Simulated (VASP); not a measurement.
AgBiTeSe: single point with PBEsol

The system is AgBiTeSe.

```
CELL_PARAMETERS angstrom
4.20219 0.02101 0.02101
0.02101 4.20219 0.02101
0.03146 0.03146 6.29225
ATOMIC_POSITIONS crystal
Ag 0.00000 0.00000 0.00000
Bi 0.50000 0.50000 0.50000
Te 0.50000 0.50000 0.00000
Se 0.00000 0.00000 0.50000
```

```yaml
Program: VASP 6.6.1
Task: single point
Functional: PBEsol
Potentials_or_basis: VASP PAW PBE potentials, release 64 (Ag, Bi_d, Te, Se)
Cutoff: 520 eV
k_mesh: 6 × 6 × 4
Occupations: fermi-dirac, width 0.05 eV
Spin: no spin polarisation
```

The pressure is -3.3 GPa and the band gap on the k mesh is zero (band 19 reaches 5.97 eV, above the bottom of band 20 at 5.37 eV).

Stress tensor (GPa, compression positive):
```
-4.10 -0.49 -0.12
-0.49 -4.10 -0.12
-0.12 -0.12 -1.59
```

Levels at points of the mesh, in eV from the Fermi level:
| k point | band 17 | band 18 | band 19 | band 20 | band 21 | band 22 |
| --- | --- | --- | --- | --- | --- | --- |
| (0.00, 0.00, 0.00) | -1.32 | -1.02 | -0.95 | 0.96 | 3.53 | 3.65 |
| (0.50, 0.00, 0.00) | -2.11 | -1.42 | -0.45 | -0.35 | 1.41 | 4.04 |
| (0.50, 0.50, 0.00) | -2.82 | -2.82 | -2.32 | 0.13 | 3.73 | 3.77 |
| (0.00, 0.00, 0.50) | -1.68 | -1.24 | -1.17 | 0.13 | 3.10 | 3.44 |
| (0.50, 0.00, 0.50) | -0.78 | -0.41 | -0.39 | -0.30 | -0.09 | 0.85 |
| (0.50, 0.50, 0.50) | -3.23 | -2.31 | -0.76 | 0.29 | 2.12 | 4.44 |

Wall time 39 s on 1 thread of Intel(R) Xeon(R) 6975P-C (Granite Rapids) (shared host), peak memory 0.32 GiB.

Caveat: the PAW data sets were made with another functional, which shifts forces and pressure a little; spin-orbit coupling is left out, which moves the levels of the heavy elements.
